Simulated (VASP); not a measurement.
# CdI2 in VASP: further runs

The runs below take CdI2 through single point, with PBE.

Everything below comes from runs of VASP 6.6.1. Logs are shortened: lines on timing, memory, paths and dates and some standing lists are left out, and cuts for length are marked.

### 1 The cell of the first run

Symmetry: P-3m1, No. 164, trigonal system. Conventional cell: a = 4.244 Å, b = 4.244 Å, c = 6.859 Å, α = 90.00°, β = 90.00°, γ = 120.00°. Within 3.9 Å of Cd (site symmetry -3m) lie 6 I at 2.99 Å. I (site symmetry 3m) has 3 Cd at 2.99 Å within 3.9 Å.

### 2 Single point, PBE

Input file INCAR:

```
SYSTEM = CdI2
PREC = Accurate
ENCUT = 500
EDIFF = 1E-6
ISMEAR = 0
SIGMA = 0.01
LREAL = .FALSE.
LASPH = .TRUE.
NELM = 120
ALGO = Normal
ISIF = 2
LWAVE = .FALSE.
LCHARG = .FALSE.
GGA = PE
NBANDS = 20
GGA_COMPAT = .FALSE.
```

Input file KPOINTS:

```
Automatic mesh
0
G
  6 6 4
  0 0 0
```

Input file POSCAR:

```
CdI2
1.0
    4.2440000000      0.0000000000      0.0000000000
   -2.1220000000      3.6754120000      0.0000000000
    0.0000000000      0.0000000000      6.8590000000
Cd I
1 2
Direct
    0.0000000000      0.0000000000      0.0000000000
    0.3333333333      0.6666666667      0.2492000000
    0.6666666667      0.3333333333      0.7508000000
```

Potentials or basis: VASP PAW PBE potentials, release 64 (Cd, I).

Started as:

```
cat potpaw_PBE.64/Cd/POTCAR potpaw_PBE.64/I/POTCAR > POTCAR
mpirun -np 1 vasp_std > vasp.out
```

OUTCAR:

```text
SYSTEM = CdI2
   PREC = Accurate
   ENCUT = 500
   EDIFF = 1E-6
   ISMEAR = 0
   LREAL = .FALSE.
   LASPH = .TRUE.
   NELM = 120
   ISIF = 2
   GGA = PE

 ion  position               nearest neighbor table
   1  0.000  0.000  0.000-   2 2.99   3 2.99   3 2.99   2 2.99   3 2.99   2 2.99
   2  0.333  0.667  0.249-   1 2.99   1 2.99   1 2.99
   3  0.667  0.333  0.751-   1 2.99   1 2.99   1 2.99

  LATTYP: Found a hexagonal cell.
 ALAT       =     4.2440000000
 C/A-ratio  =     1.6161639962

  Lattice vectors:

 A1 = (   4.2440000000,   0.0000000000,   0.0000000000)
 A2 = (  -2.1220000000,   3.6754120000,   0.0000000000)
 A3 = (   0.0000000000,   0.0000000000,   6.8590000000)

Analysis of symmetry for initial positions (statically):
=====================================================================
 Subroutine PRICEL returns:
 Original cell was already a primitive cell.

 Routine SETGRP: Setting up the symmetry group for a
 hexagonal supercell.

 Subroutine GETGRP returns: Found 12 space group operations
 (whereof 12 operations were pure point group operations)
 out of a pool of 24 trial point group operations.

The static configuration has the point symmetry D_3d.

Analysis of symmetry for dynamics (positions and initial velocities):
=====================================================================
 Subroutine PRICEL returns:
 Original cell was already a primitive cell.

 Routine SETGRP: Setting up the symmetry group for a
 hexagonal supercell.

 Subroutine GETGRP returns: Found 12 space group operations
 (whereof 12 operations were pure point group operations)
 out of a pool of 24 trial point group operations.

The dynamic configuration has the point symmetry D_3d.

 Subroutine INISYM returns: Found 12 space group operations
 (whereof 12 operations are pure point group operations),
 and found     1 'primitive' translations

----------------------------------------------------------------------------------------

                                     Primitive cell

  volume of cell :     106.9898

  direct lattice vectors                    reciprocal lattice vectors
     4.244000000  0.000000000  0.000000000     0.235626767  0.136039171  0.000000000
    -2.122000000  3.675412000  0.000000000     0.000000000  0.272078341  0.000000000
     0.000000000  0.000000000  6.859000000     0.000000000  0.000000000  0.145793847

  length of vectors
     4.244000000  4.244000161  6.859000000     0.272078351  0.272078341  0.145793847

  position of ions in fractional coordinates (direct lattice)
     0.000000000  0.000000000  0.000000000
     0.333333333  0.666666667  0.249200000
     0.666666667  0.333333333  0.750800000

  ion indices of the primitive-cell ions
   primitive index   ion index
                 1           1
                 2           2
                 3           3

----------------------------------------------------------------------------------------

 KPOINTS: Automatic mesh

Automatic generation of k-mesh.
 Grid dimensions read from file:
 generate k-points for:    6    6    4

 Generating k-lattice:

  Cartesian coordinates                     Fractional coordinates (reciprocal lattice)
     0.039271128  0.022673195  0.000000000     0.166666667  0.000000000  0.000000000
     0.000000000  0.045346390  0.000000000     0.000000000  0.166666667  0.000000000
     0.000000000  0.000000000  0.036448462     0.000000000  0.000000000  0.250000000

  Length of vectors
     0.045346392  0.045346390  0.036448462

  Shift w.r.t. Gamma in fractional coordinates (k-lattice)
     0.000000000  0.000000000  0.000000000

 Subroutine IBZKPT returns following result:
 ===========================================

 Found     24 irreducible k-points:

 Following reciprocal coordinates:
            Coordinates               Weight
  0.000000  0.000000  0.000000      1.000000
  0.166667  0.000000  0.000000      6.000000
  0.333333  0.000000  0.000000      6.000000
  0.500000  0.000000  0.000000      3.000000
  0.166667  0.166667  0.000000      6.000000
  0.333333  0.166667  0.000000     12.000000
[... 16 lines left out ...]
  0.333333  0.166667  0.500000     12.000000
  0.333333  0.333333  0.500000      2.000000
   k-points           NKPTS =     24   k-points in BZ     NKDIM =     24   number of bands    NBANDS=     20
   number of dos      NEDOS =    301   number of ions     NIONS =      3
   total plane-waves  NPLWV =  51200
   dimension x,y,z NGX =    32 NGY =   32 NGZ =   50
   dimension x,y,z NGXF=    64 NGYF=   64 NGZF=  100
   ions per type =               1   2
   NGX,Y,Z   is equivalent  to a cutoff of  12.54, 12.54, 12.12 a.u.
   NGXF,Y,Z  is equivalent  to a cutoff of  25.07, 25.07, 24.24 a.u.
 SYSTEM =  CdI2
   PREC   = accura    normal or accurate (medium, high low for compatibility)
   ISTART =      0    job   : 0-new  1-cont  2-samecut
   ICHARG =      2    charge: 1-file 2-atom 10-const
   ISPIN  =      1    spin polarized calculation?
[... 41 lines left out ...]
 NGX is ok and might be reduce to    32
   NGX = 15   NGY = 15   NGZ = 25

 number of electron      25.9999995 magnetization

 Free energy of the ion-electron system (eV)
  ---------------------------------------------------
  ext. energy  EPLUGINS =         0.00000000
  ---------------------------------------------------
  free energy    TOTEN  =        -5.48478128 eV

  energy without entropy =       -5.48478128  energy(sigma->0) =       -5.48478128

 E-fermi :   2.0704     XC(G=0):  -8.5703

 val. band max:        2.0140113076   @ k =   0.1667   0.0000   0.2500
 cond. band min:       4.4068587568   @ k =   0.5000   0.0000   0.5000
 fundamental gap:      2.3928474492
 Fermi energy:         2.0704272034

 k-point     1 :       0.0000    0.0000    0.0000
  band No.  band energies     occupation
      1     -10.1042      2.00000
      2      -9.3912      2.00000
      3      -5.5733      2.00000
      4      -5.5733      2.00000
      5      -5.4556      2.00000
      6      -5.3721      2.00000
[... 12 lines left out ...]
     19      11.1212      0.00000
     20      11.1815      0.00000

 k-point     2 :       0.1667    0.0000    0.0000
  band No.  band energies     occupation
      1      -9.9704      2.00000
      2      -9.3737      2.00000
      3      -5.5543      2.00000
      4      -5.5096      2.00000
      5      -5.4269      2.00000
      6      -5.3772      2.00000
[... 12 lines left out ...]
     19      10.2088      0.00000
     20      11.1768      0.00000

 k-point     3 :       0.3333    0.0000    0.0000
  band No.  band energies     occupation
      1      -9.6616      2.00000
      2      -9.3524      2.00000
      3      -5.5350      2.00000
      4      -5.4558      2.00000
      5      -5.3755      2.00000
      6      -5.3356      2.00000
[... 12 lines left out ...]
     19      10.5527      0.00000
     20      11.1847      0.00000

 k-point     4 :       0.5000    0.0000    0.0000
  band No.  band energies     occupation
      1      -9.4226      2.00000
      2      -9.4083      2.00000
      3      -5.5342      2.00000
      4      -5.4657      2.00000
      5      -5.3637      2.00000
      6      -5.3092      2.00000
[... 12 lines left out ...]
     19      11.1872      0.00000
     20      11.7164      0.00000

 k-point     5 :       0.1667    0.1667    0.0000
  band No.  band energies     occupation
      1      -9.7485      2.00000
      2      -9.3523      2.00000
      3      -5.5316      2.00000
      4      -5.4367      2.00000
      5      -5.3965      2.00000
      6      -5.3489      2.00000
[... 12 lines left out ...]
     19       9.2621      0.00000
     20      11.5453      0.00000
[... 353 lines left out ...]
      6      -5.3092      2.00000
[... 12 lines left out ...]
     19      11.4732      0.00000
     20      11.7856      0.00000

 k-point    22 :       0.1667    0.1667    0.5000
  band No.  band energies     occupation
      1      -9.6182      2.00000
      2      -9.4948      2.00000
      3      -5.5272      2.00000
      4      -5.4513      2.00000
      5      -5.3939      2.00000
      6      -5.3646      2.00000
[... 12 lines left out ...]
     19      10.0878      0.00000
     20      10.9676      0.00000

 k-point    23 :       0.3333    0.1667    0.5000
  band No.  band energies     occupation
      1      -9.4426      2.00000
      2      -9.3859      2.00000
      3      -5.4909      2.00000
      4      -5.4377      2.00000
      5      -5.3606      2.00000
      6      -5.3271      2.00000
[... 12 lines left out ...]
     19      10.2515      0.00000
     20      11.4667      0.00000

 k-point    24 :       0.3333    0.3333    0.5000
  band No.  band energies     occupation
      1      -9.3669      2.00000
      2      -9.3669      2.00000
      3      -5.4053      2.00000
      4      -5.4053      2.00000
      5      -5.3433      2.00000
      6      -5.3257      2.00000
[... 12 lines left out ...]
     19      11.0308      0.00000
     20      11.0311      0.00000

------------------------ aborting loop because EDIFF is reached ----------------------------------------

  FORCE on cell =-STRESS in cart. coord.  units (eV):
  Direction    XX          YY          ZZ          XY          YZ          ZX
  --------------------------------------------------------------------------------------
  -------------------------------------------------------------------------------------
  Total        1.3304793      1.3304794      1.3293074      0.0000000     -0.0000000      0.0000000
  in kB       19.9239977     19.9239997     19.9064489      0.0000000     -0.0000000      0.0000000
  external PRESSURE =      19.9181488 kB  Pullay stress =       0.0000000 kB

 VOLUME and BASIS-vectors are now :
 -----------------------------------------------------------------------------
  energy-cutoff  :      500.00
  volume of cell :      106.99
      direct lattice vectors                 reciprocal lattice vectors
     4.244000000  0.000000000  0.000000000     0.235626767  0.136039171  0.000000000
    -2.122000000  3.675412000  0.000000000     0.000000000  0.272078341  0.000000000
     0.000000000  0.000000000  6.859000000     0.000000000  0.000000000  0.145793847

 POSITION                                       TOTAL-FORCE (eV/Angst)
 -----------------------------------------------------------------------------------
      0.00000      0.00000      0.00000         0.000000      0.000000      0.000000
     -0.00000      2.45027      1.70926         0.000000     -0.000000      0.143348
      2.12200      1.22514      5.14974        -0.000000      0.000000     -0.143348
 -----------------------------------------------------------------------------------
    total drift:                                0.000000     -0.000000      0.000000

  FREE ENERGIE OF THE ION-ELECTRON SYSTEM (eV)
  ---------------------------------------------------
  free  energy   TOTEN  =        -5.4847812755 eV

  energy  without entropy=       -5.4847812755  energy(sigma->0) =       -5.48478128
```

It took 56 s on 1 thread of AMD EPYC 9R45 (Zen 5), shared host; peak memory 0.19 GiB.

Results:

| Quantity | Value |
| --- | --- |
| Free energy | -5.4848 eV |
| Pressure | 2.0 GPa |
| Largest force | 0.143 eV/Å |
| Band gap on the k mesh | 2.39 eV, indirect (least direct gap 2.61 eV) |

Forces in eV/Å, atoms in the order of the input:
```
Cd   0.000  0.000  0.000
I    0.000  0.000  0.143
I    0.000  0.000 -0.143
```

Caveat: spin-orbit coupling is left out, which moves the levels of the heavy elements; this functional lacks dispersion, which binds the layers, so the pressure and a relaxed spacing across them are unreliable. A k mesh can miss the band edges.

### 3 Single point, PBE

Input file INCAR:

```
SYSTEM = CdI2
ALGO = Normal ; EDIFF = 1E-6
ENCUT = 500 ; GGA = PE
GGA_COMPAT = .False. ; ISIF = 2
ISMEAR = 0 ; LASPH = .True.
LCHARG = .True. ; LELF = .True.
LREAL = .False. ; LVHAR = .True.
LWAVE = .False. ; NBANDS = 20
NELM = 120 ; PREC = Accurate
SIGMA = 0.01
```

Input file KPOINTS:

```
k-points
0
Gamma
  6 6 4
  0 0 0
```

Changes to POSCAR since step 2:

```diff
@@ -10,2 +10,2 @@
     0.3333333333      0.6666666667      0.2492000000
-    0.6666666667      0.3333333333      0.7508000000
+    0.6598647081      0.3197294163      0.7508000000
```

Potentials or basis: VASP PAW PBE potentials, release 64 (Cd, I).

Started as:

```
cat potpaw_PBE.64/Cd/POTCAR potpaw_PBE.64/I/POTCAR > POTCAR
mpirun -np 1 vasp_std > vasp.out
```

Wall time 87 s (1 thread of AMD EPYC 9R45 (Zen 5), shared host); peak memory 0.23 GiB.

The run converged. Its results:

```
Free energy            : -5.4832 eV
Pressure               : 2.0 GPa
Largest force          : 0.162 eV/Å
Band gap on the k mesh : 2.36 eV, indirect (least direct gap 2.61 eV)
```

Forces in eV/Å, atoms in the order of the input:
```
Cd   0.000 -0.051  0.006
I    0.000 -0.013  0.144
I    0.000  0.063 -0.149
```

Stress tensor (GPa, compression positive):
```
 2.02  0.00  0.00
 0.00  1.99 -0.14
 0.00 -0.14  2.01
```

Levels at points of the mesh, in eV from the valence-band top:
```csv
k point,band 9,band 10,band 11,band 12,band 13,band 14,band 15,band 16,band 17,band 18
"(0.00, 0.00, 0.00)",-0.34,-0.26,-0.16,-0.14,-0.12,2.49,4.47,6.30,6.38,8.38
"(0.50, 0.00, 0.00)",-2.76,-2.00,-1.51,-0.66,-0.12,2.67,5.01,5.92,6.52,7.66
"(0.00, 0.50, 0.00)",-2.75,-1.94,-1.53,-0.76,-0.12,2.70,5.02,6.00,6.52,7.52
"(0.00, 0.00, 0.50)",-1.58,-0.45,-0.40,-0.01,0.00,3.61,4.51,6.11,6.16,7.81
"(0.50, 0.00, 0.50)",-3.18,-1.32,-1.21,-0.51,-0.43,2.41,4.98,5.84,6.61,7.31
"(0.00, 0.50, 0.50)",-3.19,-1.33,-1.18,-0.47,-0.44,2.36,4.90,5.81,6.63,7.29
```

Caveat: spin-orbit coupling is left out, which moves the levels of the heavy elements; this functional lacks dispersion, which binds the layers, so the pressure and a relaxed spacing across them are unreliable. A k mesh can miss the band edges.

### 4 Single point, PBE

Input file INCAR:

```
  PREC = Accurate
  ENCUT = 500
  EDIFF = 1E-6
  ISMEAR = 0
  SIGMA = 0.01
  LREAL = False
  LASPH = True
  NELM = 120
  ALGO = Normal
  ISIF = 2
  LWAVE = False
  LCHARG = False
  GGA = PE
  NBANDS = 20
  GGA_COMPAT = False
```

Input file KPOINTS:

```
regular mesh
0
Gamma
  6 6 4
```

Changes to POSCAR since step 3:

```diff
@@ -10,2 +10,2 @@
     0.3333333333      0.6666666667      0.2492000000
-    0.6598647081      0.3197294163      0.7508000000
+    0.6632656874      0.3265313748      0.7508000000
```

Started as:

```
cat potpaw_PBE.64/Cd/POTCAR potpaw_PBE.64/I/POTCAR > POTCAR
mpirun -np 1 vasp_std > vasp.out
```

Run time: 95 s. Hardware: 1 thread of AMD EPYC 9R45 (Zen 5), shared host; peak memory 0.23 GiB.

The run converged. Its results:

```yaml
Free_energy: -5.4844 eV
Pressure: 2.0 GPa
Largest_force: 0.148 eV/Å
Band_gap_on_the_k_mesh: 2.38 eV, indirect (least direct gap 2.61 eV)
```

Forces in eV/Å, atoms in the order of the input:
```
Cd   0.000 -0.027  0.001
I    0.000 -0.006  0.143
I    0.000  0.033 -0.145
```

Stress tensor (GPa, compression positive):
```
 2.00  0.00  0.00
 0.00  1.99 -0.07
 0.00 -0.07  2.00
```

Levels at points of the mesh, in eV from the valence-band top:
```
           k point  band 9  band 10  band 11  band 12  band 13  band 14  band 15  band 16  band 17  band 18
(0.00, 0.00, 0.00)   -0.32    -0.28    -0.16    -0.14    -0.12     2.49     4.47     6.32     6.36     8.38
(0.50, 0.00, 0.00)   -2.75    -1.99    -1.52    -0.68    -0.12     2.67     5.01     5.93     6.52     7.64
(0.00, 0.50, 0.00)   -2.75    -1.96    -1.52    -0.73    -0.12     2.69     5.02     5.97     6.52     7.57
(0.00, 0.00, 0.50)   -1.58    -0.43    -0.41    -0.01     0.00     3.61     4.51     6.12     6.14     7.81
(0.50, 0.00, 0.50)   -3.19    -1.32    -1.21    -0.49    -0.44     2.40     4.97     5.84     6.62     7.30
(0.00, 0.50, 0.50)   -3.19    -1.32    -1.19    -0.48    -0.44     2.38     4.92     5.82     6.63     7.29
```

Caveat: spin-orbit coupling is left out, which moves the levels of the heavy elements; this functional lacks dispersion, which binds the layers, so the pressure and a relaxed spacing across them are unreliable.

### 5 Single point, PBE

Input file INCAR:

```
SYSTEM = CdI2
PREC = Accurate
ENCUT = 500
EDIFF = 1E-6
ISMEAR = 0
SIGMA = 0.01
LREAL = .False.
LASPH = .True.
NELM = 120
ALGO = Normal
ISIF = 2
LWAVE = .False.
LCHARG = .False.
GGA = PE
NBANDS = 20
GGA_COMPAT = .False.
```

Input file KPOINTS:

```
Automatic mesh
0
Gamma
  6 6 4
  0 0 0
```

Changes to POSCAR since step 4:

```diff
@@ -10,2 +10,2 @@
     0.3333333333      0.6666666667      0.2492000000
-    0.6632656874      0.3265313748      0.7508000000
+    0.6700676459      0.3401352919      0.7508000000
```

Started as:

```
cat potpaw_PBE.64/Cd/POTCAR potpaw_PBE.64/I/POTCAR > POTCAR
mpirun -np 1 vasp_std > vasp.out
```

It took 92 s on 1 thread of AMD EPYC 9R45 (Zen 5), shared host; peak memory 0.23 GiB.

Results (log left out):

```
Free energy            : -5.4844 eV
Pressure               : 2.0 GPa
Largest force          : 0.149 eV/Å
Band gap on the k mesh : 2.38 eV, indirect (least direct gap 2.61 eV)
```

Forces on the atoms (eV/Å):
```
Cd   0.000  0.029  0.002
I    0.000  0.005  0.143
I    0.000 -0.034 -0.145
```

Stress tensor (GPa, compression positive):
```
1.99 0.00 0.00
0.00 2.00 0.08
0.00 0.08 2.00
```

Levels at points of the mesh, in eV from the valence-band top:
```csv
k point,band 9,band 10,band 11,band 12,band 13,band 14,band 15,band 16,band 17,band 18
"(0.00, 0.00, 0.00)",-0.32,-0.28,-0.16,-0.14,-0.12,2.49,4.47,6.32,6.36,8.38
"(0.50, 0.00, 0.00)",-2.75,-1.97,-1.52,-0.71,-0.12,2.68,5.01,5.96,6.52,7.59
"(0.00, 0.50, 0.00)",-2.76,-2.00,-1.52,-0.66,-0.12,2.66,5.01,5.92,6.52,7.66
"(0.00, 0.00, 0.50)",-1.58,-0.43,-0.41,-0.01,0.00,3.61,4.51,6.12,6.14,7.81
"(0.50, 0.00, 0.50)",-3.19,-1.32,-1.20,-0.48,-0.43,2.38,4.94,5.83,6.62,7.30
"(0.00, 0.50, 0.50)",-3.18,-1.31,-1.22,-0.50,-0.44,2.41,4.98,5.85,6.61,7.30
```

Caveat: spin-orbit coupling is left out, which moves the levels of the heavy elements; this functional lacks dispersion, which binds the layers, so the pressure and a relaxed spacing across them are unreliable. A k mesh can miss the band edges.

### 6 Single point, PBE

INCAR is that of step 5.

KPOINTS is that of step 5.

Changes to POSCAR since step 5:

```diff
@@ -10,2 +10,2 @@
     0.3333333333      0.6666666667      0.2492000000
-    0.6700676459      0.3401352919      0.7508000000
+    0.6734686252      0.3469372504      0.7508000000
```

Potentials or basis: VASP PAW PBE potentials, release 64 (Cd, I).

Started as:

```
cat potpaw_PBE.64/Cd/POTCAR potpaw_PBE.64/I/POTCAR > POTCAR
mpirun -np 1 vasp_std > vasp.out
```

Run time: 80 s. Hardware: 1 thread of AMD EPYC 9R45 (Zen 5), shared host; peak memory 0.23 GiB.

It converged, with:

```yaml
Free_energy: -5.4830 eV
Pressure: 2.0 GPa
Largest_force: 0.166 eV/Å
Band_gap_on_the_k_mesh: 2.38 eV, indirect (least direct gap 2.61 eV)
```

Forces in eV/Å, atoms in the order of the input:
```
Cd   0.000  0.061  0.006
I    0.000  0.010  0.144
I    0.000 -0.071 -0.150
```

Stress tensor (GPa, compression positive):
```
1.98 0.00 0.00
0.00 2.02 0.15
0.00 0.15 2.01
```

Levels at points of the mesh, in eV from the valence-band top:
```csv
k point,band 9,band 10,band 11,band 12,band 13,band 14,band 15,band 16,band 17,band 18
"(0.00, 0.00, 0.00)",-0.34,-0.26,-0.16,-0.14,-0.12,2.49,4.47,6.29,6.38,8.38
"(0.50, 0.00, 0.00)",-2.76,-1.96,-1.52,-0.73,-0.12,2.69,5.01,5.97,6.52,7.57
"(0.00, 0.50, 0.00)",-2.76,-2.02,-1.51,-0.62,-0.12,2.65,5.01,5.90,6.52,7.70
"(0.00, 0.00, 0.50)",-1.58,-0.45,-0.40,-0.01,0.00,3.61,4.51,6.10,6.16,7.81
"(0.50, 0.00, 0.50)",-3.19,-1.33,-1.18,-0.49,-0.42,2.38,4.92,5.82,6.62,7.30
"(0.00, 0.50, 0.50)",-3.18,-1.31,-1.24,-0.51,-0.44,2.43,5.01,5.86,6.61,7.30
```

Caveat: spin-orbit coupling is left out, which moves the levels of the heavy elements; this functional lacks dispersion, which binds the layers, so the pressure and a relaxed spacing across them are unreliable. A hybrid or GW would open this gap; PBE tends to underestimate it.
